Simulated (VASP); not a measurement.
# TaS2 in VASP: single point with revPBE+D3(BJ)

Aim: the single point of TaS2 with revPBE+D3(BJ).

All numbers are computed with VASP 6.6.1; they aren't measurements. Logs are shortened: lines on timing, memory, paths and dates and some standing lists are left out, and cuts for length are marked.

### Step 1. The cell of the first run

The cell holds a slab with vacuum, 3 atoms: a = 3.281 Å, b = 3.281 Å, c = 25.900 Å, α = 90.00°, β = 90.00°, γ = 120.00°.

### Step 2. Single point, revPBE+D3(BJ)

INCAR reads:

```
SYSTEM = TaS2
PREC = Accurate
ENCUT = 400
EDIFF = 1E-6
ISMEAR = 0
SIGMA = 0.04
LREAL = .FALSE.
LASPH = .TRUE.
NELM = 120
ALGO = Normal
ISIF = 2
LWAVE = .FALSE.
LCHARG = .FALSE.
LDIPOL = .TRUE.
IDIPOL = 3
DIPOL = 0.5 0.5 0.366
GGA = RE
IVDW = 12
NBANDS = 18
GGA_COMPAT = .FALSE.
NELMDL = -8
```

KPOINTS reads:

```
Automatic mesh
0
G
  12 12 1
  0 0 0
```

POSCAR reads:

```
TaS2
1.0
    3.2811215282      0.0000000000      0.0000000000
   -1.6405607641      2.8415345963      0.0000000000
    0.0000000000      0.0000000000     25.9000000000
S Ta
2 1
Direct
    0.6666666667      0.3333333333      0.3049984313
    0.6666666667      0.3333333333      0.4265269465
    0.3333333333      0.6666666667      0.3659427389
```

Potentials or basis: VASP PAW PBE potentials, release 64 (S, Ta_pv).

Launch:

```sh
> cat potpaw_PBE.64/S/POTCAR potpaw_PBE.64/Ta_pv/POTCAR > POTCAR
> mpirun -np 1 vasp_std > vasp.out
```

OUTCAR:

```text
SYSTEM = TaS2
   PREC = Accurate
   ENCUT = 400
   EDIFF = 1E-6
   ISMEAR = 0
   LREAL = .FALSE.
   LASPH = .TRUE.
   NELM = 120
   ISIF = 2
   GGA = RE
   IVDW = 12
   NELMDL = -8
 IVDW          = 12

 ion  position               nearest neighbor table
   1  0.667  0.333  0.305-   3 2.47   3 2.47   3 2.47
   2  0.667  0.333  0.427-   3 2.46   3 2.46   3 2.46
   3  0.333  0.667  0.366-   2 2.46   2 2.46   2 2.46   1 2.47   1 2.47   1 2.47

  LATTYP: Found a hexagonal cell.
 ALAT       =     3.2811215282
 C/A-ratio  =     7.8936423956

  Lattice vectors:

 A1 = (   3.2811215282,   0.0000000000,   0.0000000000)
 A2 = (  -1.6405607641,   2.8415345963,   0.0000000000)
 A3 = (   0.0000000000,   0.0000000000,  25.9000000000)

Analysis of symmetry for initial positions (statically):
=====================================================================
 Subroutine PRICEL returns:
 Original cell was already a primitive cell.

 Routine SETGRP: Setting up the symmetry group for a
 hexagonal supercell.

 Subroutine GETGRP returns: Found  6 space group operations
 (whereof  6 operations were pure point group operations)
 out of a pool of 24 trial point group operations.

The static configuration has the point symmetry C_3v.

Analysis of symmetry for dynamics (positions and initial velocities):
=====================================================================
 Subroutine PRICEL returns:
 Original cell was already a primitive cell.

 Routine SETGRP: Setting up the symmetry group for a
 hexagonal supercell.

 Subroutine GETGRP returns: Found  6 space group operations
 (whereof  6 operations were pure point group operations)
 out of a pool of 24 trial point group operations.

The dynamic configuration has the point symmetry C_3v.

 Subroutine INISYM returns: Found  6 space group operations
 (whereof  6 operations are pure point group operations),
 and found     1 'primitive' translations

----------------------------------------------------------------------------------------

                                     Primitive cell

  volume of cell :     241.4766

  direct lattice vectors                    reciprocal lattice vectors
     3.281121528  0.000000000  0.000000000     0.304773838  0.175961257  0.000000000
    -1.640560764  2.841534596  0.000000000     0.000000000  0.351922514  0.000000000
     0.000000000  0.000000000 25.900000000     0.000000000  0.000000000  0.038610039

  length of vectors
     3.281121528  3.281121528 25.900000000     0.351922514  0.351922514  0.038610039

  position of ions in fractional coordinates (direct lattice)
[... 83 lines left out ...]
   POTIM  = 0.5000    time-step for ionic-motion
   TEBEG  =    0.0;   TEEND  =   0.0 temperature during run
   PSTRESS=    0.0 pullay stress
   NELECT =      23.0000    total number of electrons
   NUPDOWN=      -1.0000    fix difference up-down
   EMIN   =  10.00;   EMAX   =-10.00  energy-range for DOS
   EFERMI =   0.00;   METHOD = LEGACY
   ISMEAR =     0;   SIGMA  =   0.04  broadening in eV -4-tet -1-fermi 0-gaus
   EFERMI_NEDOS =   21; number of points for ismear=-14 and -15
   IALGO  =     38    algorithm
   IMIX   =      4    mixing-type and parameters
     AMIX     =   0.40;   BMIX     =  1.00
     AMIX_MAG =   1.60;   BMIX_MAG =  1.00
  volume/ion in A,a.u.               =      80.49       543.19
  Fermi-wavevector in a.u.,A,eV,Ry     =   0.747640  1.412834  7.605185  0.558965
  Thomas-Fermi vector in A             =   1.843742
   LORBIT       =      0    0 simple, 1 ext, 2 COOP (PROOUT), +10 PAW based schemes
   GGA     = RE    functional components
   LHFCALC =     F    Hartree Fock is set to
   AEXX    =    0.0000 exact exchange contribution
   IVDW    =    12    specifies the selected vdW correction
   LEPSILON=     F    determine dielectric tensor
   LRPA    =     F    only Hartree local field effects (RPA)
 non-spin polarized calculation
 Gauss-broadening in eV      SIGMA  =   0.04
  energy-cutoff  :      400.00
  volume of cell :      241.48
 maximum number of plane-waves:      4477
 NGX is ok and might be reduce to    24
   NGX = 11   NGY = 11   NGZ = 85

 number of electron      22.9999997 magnetization

 dipolmoment           0.000000      0.000000     -0.001124 electrons x Angstroem

 Free energy of the ion-electron system (eV)
  ---------------------------------------------------
  ext. energy  EPLUGINS =         0.00000000
  ---------------------------------------------------
  free energy    TOTEN  =       -22.23528067 eV

  energy without entropy =      -22.23403210  energy(sigma->0) =      -22.23465639

 E-fermi :  -3.2634     XC(G=0):  -2.8845

 val. band max:       -3.2677955280   @ k =   0.2500   0.0000   0.0000
 cond. band min:      -3.1763910540   @ k =   0.3333   0.1667   0.0000
 fundamental gap:      0.0914044740
 Fermi energy:        -3.2634318666

 k-point     1 :       0.0000    0.0000    0.0000
  band No.  band energies     occupation
      1     -37.7249      2.00000
      2     -37.5845      2.00000
      3     -37.5845      2.00000
      4     -17.3874      2.00000
      5     -15.8221      2.00000
      6      -8.9678      2.00000
[... 376 lines left out ...]
      5     -15.1351      2.00000
      6      -8.3096      2.00000
[... 10 lines left out ...]
     17       3.8749      0.00000
     18       4.1902      0.00000

------------------------ aborting loop because EDIFF is reached ----------------------------------------

 vacuum level on the upper side and lower side of the slab       (xc-potential included)        -0.016         0.005

 Edisp (eV)   -1.74163

 E8    (eV) :    -1.2448

  FORCE on cell =-STRESS in cart. coord.  units (eV):
  Direction    XX          YY          ZZ          XY          YZ          ZX
  --------------------------------------------------------------------------------------
  -------------------------------------------------------------------------------------
  Total       0.63611     0.63611     0.27812     0.00000     0.00000    -0.00000
  in kB       4.22056     4.22056     1.84533     0.00000     0.00000    -0.00000
  external pressure =        3.43 kB  Pullay stress =        0.00 kB

 VOLUME and BASIS-vectors are now :
 -----------------------------------------------------------------------------
  energy-cutoff  :      400.00
  volume of cell :      241.48
      direct lattice vectors                 reciprocal lattice vectors
     3.281121528  0.000000000  0.000000000     0.304773838  0.175961257  0.000000000
    -1.640560764  2.841534596  0.000000000     0.000000000  0.351922514  0.000000000
     0.000000000  0.000000000 25.900000000     0.000000000  0.000000000  0.038610039

 POSITION                                       TOTAL-FORCE (eV/Angst)
 -----------------------------------------------------------------------------------
      1.64056      0.94718      7.89946         0.000000     -0.000000     -0.039790
      1.64056      0.94718     11.04705        -0.000000     -0.000000      0.155807
     -0.00000      1.89436      9.47792        -0.000000      0.000000     -0.116017
 -----------------------------------------------------------------------------------
    total drift:                               -0.000000     -0.000000     -0.000248

  FREE ENERGIE OF THE ION-ELECTRON SYSTEM (eV)
  ---------------------------------------------------
  free  energy   TOTEN  =       -23.9769147870 eV

  energy  without entropy=      -23.9756662147  energy(sigma->0) =      -23.97629050

 vacuum level on the upper side and lower side of the slab         2.502         2.524
```

OSZICAR:

```text
N       E                     dE             d eps       ncg     rms          rms(c)
DAV:   1     0.121677693408E+03    0.12168E+03   -0.91428E+03   844   0.757E+02
DAV:   2    -0.110060133718E+02   -0.13268E+03   -0.12985E+03   896   0.183E+02
DAV:   3    -0.235414391132E+02   -0.12535E+02   -0.12471E+02  1002   0.565E+01
DAV:   4    -0.237275583438E+02   -0.18612E+00   -0.18558E+00  1014   0.803E+00
[... 17 lines left out ...]
DAV:  22    -0.222352422267E+02   -0.27527E-04   -0.65395E-07   714   0.311E-03    0.224E-03
DAV:  23    -0.222352698025E+02   -0.27576E-04   -0.99546E-07   748   0.352E-03    0.128E-03
DAV:  24    -0.222352768666E+02   -0.70641E-05   -0.20370E-07   746   0.164E-03    0.752E-04
DAV:  25    -0.222352798343E+02   -0.29676E-05   -0.79482E-08   708   0.830E-04    0.339E-04
DAV:  26    -0.222352806725E+02   -0.83825E-06   -0.13357E-08   560   0.390E-04
   1 F= -.23976915E+02 E0= -.23976291E+02  d E =-.124857E-02
```

It took 1.7 min on 1 thread of Intel Xeon 8481C, shared host; peak memory 0.33 GiB.

What came out:

| Item | Value |
| --- | --- |
| Free energy | -23.9769 eV |
| Largest force | 0.156 eV/Å |
| Band gap on the k mesh | zero (an odd number of electrons rules out a gap without spin polarisation) |
| Dispersion energy per atom | -0.581 eV |

Forces in eV/Å, atoms in the order of the input:
```
S    0.000  0.000 -0.040
S    0.000  0.000  0.156
Ta   0.000  0.000 -0.116
```

Levels at points of the mesh, in eV from the Fermi level:
| k point | band 8 | band 9 | band 10 | band 11 | band 12 | band 13 | band 14 | band 15 |
| --- | --- | --- | --- | --- | --- | --- | --- | --- |
| (0.00, 0.00, 0.00) | -2.32 | -1.65 | -1.17 | -1.17 | 0.94 | 3.41 | 3.41 | 3.46 |
| (0.50, 0.00, 0.00) | -3.85 | -2.86 | -1.66 | -1.13 | -0.28 | 3.89 | 4.26 | 4.58 |

Caveat: the PAW data sets were made with another functional, which shifts forces and pressure a little; spin-orbit coupling is left out, which moves the levels of the heavy elements; an odd number of electrons without spin polarisation forces a metal; a magnetic or distorted state may lie lower.

The gap in the log of VASP goes by the Fermi energy; the results here count the filled bands.